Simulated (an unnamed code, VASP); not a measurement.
Be3Te2S in VASP and in the unnamed code

```
CELL_PARAMETERS angstrom
5.21352 0.00000 0.00000
-2.60676 4.51504 0.00000
0.00000 0.00000 7.85196
ATOMIC_POSITIONS crystal
Be 0.00000 0.00000 0.76307
Be 0.00000 0.00000 0.23693
Be 0.00000 0.00000 0.50000
Te 0.33333 0.66667 0.50000
Te 0.66667 0.33333 0.50000
S 0.00000 0.00000 0.00000
```

Alike in both runs: functional PBE; k mesh 3 × 3 × 2; occupations gaussian, width 0.15 eV; no spin polarisation.

The unnamed code relaxed the structure, and its values are those at the end. VASP's run is a single point on that final structure, the one shown.

|  | VASP | unnamed code |
| --- | --- | --- |
| version | VASP 6.6.1 | unnamed code |
| potentials or method | VASP PAW PBE potentials, release 64 (Be, Te, S) | scalar-relativistic, plane waves, PAW |
| plane-wave cutoff (eV) | 600 | 420 |
| valence electrons in the cell | 24 | 44 |

|  | VASP | unnamed code | unnamed code less VASP |
| --- | --- | --- | --- |
| gap on the k mesh at the Fermi level (eV) | none | none | - |
| pressure (GPa) | 0.2 | 0.2 | +0.01 |

A gap of «none» marks a metal or a gap that the smearing closes. With one functional, cell and mesh, what is left measures potentials, basis and numerics. VASP's potentials hold 24 valence electrons a cell and the unnamed code's 44, so a difference there can come from the potentials and not from the codes.

The k mesh is coarse, so the values compare programs but aren't converged. Neither program's run includes spin-orbit coupling.

Time and hardware:

|  | VASP | unnamed code |
| --- | --- | --- |
| wall time | not given | 14 s |
| run on | 1 core | 1 thread |
| processor | Intel Xeon (Emerald Rapids) | AMD EPYC 7R43 (Zen 3) |
| launch command | `mpirun -np 1 vasp_std > vasp.out` | `dft run input.yaml --threads 1 --pin off --max-ram 2560MiB --backend cpu --events-out ev --progress --plain --runs-dir out` |

Each time is that of a single run on a host shared with other jobs, which can slow it. The unnamed code's time covers its whole relaxation, of 7 steps. The unnamed code was a development build. These times show the scale of the cost.
